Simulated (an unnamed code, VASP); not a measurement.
## La3Cu: VASP beside the unnamed code

The input POSCAR:

```
La3Cu
1.0
    5.7441910000      0.0000000000      0.0000000000
   -2.8720960000      4.9746200000      0.0000000000
    0.0000000000      0.0000000000     10.1799130000
Cu La
2 6
Direct
    0.3333000000      0.6667000000      0.2500000000
    0.6666000000      0.3333000000      0.7500000000
    0.0000000000      0.0000000000      0.2500000000
    0.0000000000      0.0000000000      0.7500000000
    0.3333000000      0.6667000000      0.5830000000
    0.6666000000      0.3333000000      0.0830000000
    0.3333000000      0.6667000000      0.9170000000
    0.6667000000      0.3334000000      0.4170000000
```

Contents of INCAR.step1:

```
ALGO = Normal
EDIFF = 1E-5
ENCUT = 660
GGA = PE
GGA_COMPAT = False
ISMEAR = -1
ISYM = 0
KPAR = 4
LASPH = True
LCHARG = False
LDAU = True
LDAUJ = 0 0
LDAUL = 2 -1
LDAUTYPE = 2
LDAUU = 2.31 0
LMAXMIX = 6
LREAL = False
LWAVE = True
NBANDS = 54
NELM = 200
PREC = Accurate
SIGMA = 0.1
```

INCAR.step2

```
ALGO = Normal
EDIFF = 1E-6
ENCUT = 660
GGA_COMPAT = False
ISIF = 2
ISMEAR = -1
ISTART = 1
ISYM = 0
KPAR = 4
LASPH = True
LCHARG = False
LDAU = True
LDAUJ = 0 0
LDAUL = 2 -1
LDAUPRINT = 1
LDAUTYPE = 2
LDAUU = 2.31 0
LMAXMIX = 6
LMIXTAU = True
LREAL = False
LWAVE = False
METAGGA = R2SCAN
NBANDS = 54
NELM = 200
PREC = Accurate
SIGMA = 0.1
```

The input KPOINTS:

```
k-points
0
Gamma
  4 4 2
```

Input for the unnamed code:

```yaml
crystal:
  lattice:
    - [5.744191, 0.0, 0.0]
    - [-2.872096, 4.97462, 0.0]
    - [0.0, 0.0, 10.179913]
  atoms:
    - { symbol: Cu, position: [0.3333, 0.6667, 0.25] }
    - { symbol: Cu, position: [0.6666, 0.3333, 0.75] }
    - { symbol: La, position: [0.0, 0.0, 0.25] }
    - { symbol: La, position: [0.0, 0.0, 0.75] }
    - { symbol: La, position: [0.3333, 0.6667, 0.583] }
    - { symbol: La, position: [0.6666, 0.3333, 0.083] }
    - { symbol: La, position: [0.3333, 0.6667, 0.917] }
    - { symbol: La, position: [0.6667, 0.3334, 0.417] }
  symmetry: { detect: false }
kpoints:
  mp_grid: { grid: [4, 4, 2], shift: [0, 0, 0] }
magnetization:
  spin_polarized: false
scf:
  occupations: { method: fermi_dirac }
  mixing: { algorithm: broyden, beta: 0.5, ndim: 4 }
hamiltonian:
  pseudopotentials: { kind: paw }
  xc: r2scan
  hubbard:
    projectors: all-electron-ortho-atomic
    sites: [{ species: Cu, l: d, u_eff: 2.31 }]
basis:
  ecutwfc: 500
output:
  forces: true
  stress: true
  eigenvalues: true
```

Alike in both runs: task single point; functional r2SCAN; k mesh 4 × 4 × 2; no spin polarisation; Hubbard terms Cu d U = 2.31 eV.

|  | VASP | unnamed code |
| --- | --- | --- |
| version | VASP 6.6.1 | unnamed code |
| potentials or method | VASP PAW PBE potentials, release 64 (Cu, La) | PAW plane waves |
| plane-wave cutoff (eV) | 660 | 500 |
| occupations | fermi-dirac, width 0.1 eV | fermi-dirac |
| valence electrons in the cell | 88 | 104 |

|  | VASP | unnamed code | unnamed code less VASP |
| --- | --- | --- | --- |
| gap on the k mesh at the Fermi level (eV) | none | none | - |
| pressure (GPa) | -5.0 | -5.0 | +0.07 |
| traceless stress, the component that is largest in VASP (GPa) | -0.22 | -0.24 | -0.019 |
| rms of the force components (eV/Å) | 0.067 | 0.059 | -0.0076 |

VASP's potentials were made for PBE, not for r2SCAN. The programs project onto different local orbitals, so the same U acts differently, and such runs can settle in different states. Atom by atom the forces differ by 0.008 eV/Å (rms over components). A gap of «none» marks a metal or a gap that the smearing closes. VASP's potentials hold 88 valence electrons a cell and the unnamed code's 104, so a difference there can come from the potentials and not from the codes. The unnamed code's warnings: filled band counts differ across k points.

Neither program's run includes spin-orbit coupling.
